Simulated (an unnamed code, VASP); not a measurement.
## Two plane-wave programs on Mo2Ir

```xyz
3
Lattice="4.4250 0.0000 0.0000 -2.2125 3.8322 0.0000 0.0000 0.0000 2.7177" Properties=species:S:1:pos:R:3 pbc="T T T"
Mo    0.0000    2.5548    1.3588
Mo    2.2125    1.2774    1.3588
Ir    0.0000    0.0000    0.0000
```

Alike in both runs: functional PBE; k mesh 6 × 6 × 6; occupations gaussian, width 0.1 eV; no spin polarisation.

The unnamed code relaxed the structure, and its values are those at the end. VASP's run is a single point on that final structure, the one shown.

|  | VASP | unnamed code |
| --- | --- | --- |
| version | VASP 6.6.1 | unnamed code |
| potentials or method | VASP PAW PBE potentials, release 64 (Mo_sv, Ir) | scalar-relativistic, plane waves, PAW |
| plane-wave cutoff (eV) | 500 | 420 |
| valence electrons in the cell | 37 | 45 |

|  | VASP | unnamed code | unnamed code less VASP |
| --- | --- | --- | --- |
| gap on the k mesh at the Fermi level (eV) | none | none | - |
| pressure (GPa) | 0.5 | 0.0 | -0.48 |

A gap of «none» marks a metal or a gap that the smearing closes. With one functional, cell and mesh, what is left measures potentials, basis and numerics. VASP's potentials hold 37 valence electrons a cell and the unnamed code's 45, so a difference there can come from the potentials and not from the codes.

The k mesh is coarse, so the values compare programs but aren't converged. Spin-orbit coupling is off throughout.

Cost of the runs:

|  | unnamed code | VASP |
| --- | --- | --- |
| wall time | 12 s | not given |
| run on | 1 thread | 1 core |
| processor | Arm Neoverse V1 | Intel Xeon 8259CL |
| launch command | `dft run input.yaml --threads 1 --pin off --max-ram 2560MiB --backend cpu --events-out ev --progress --plain --runs-dir out` | `mpirun -np 1 vasp_std > vasp.out` |

Each time is that of a single run on a host shared with other jobs, which can slow it. The unnamed code's time covers its whole relaxation, of 5 steps. The unnamed code was a development build.
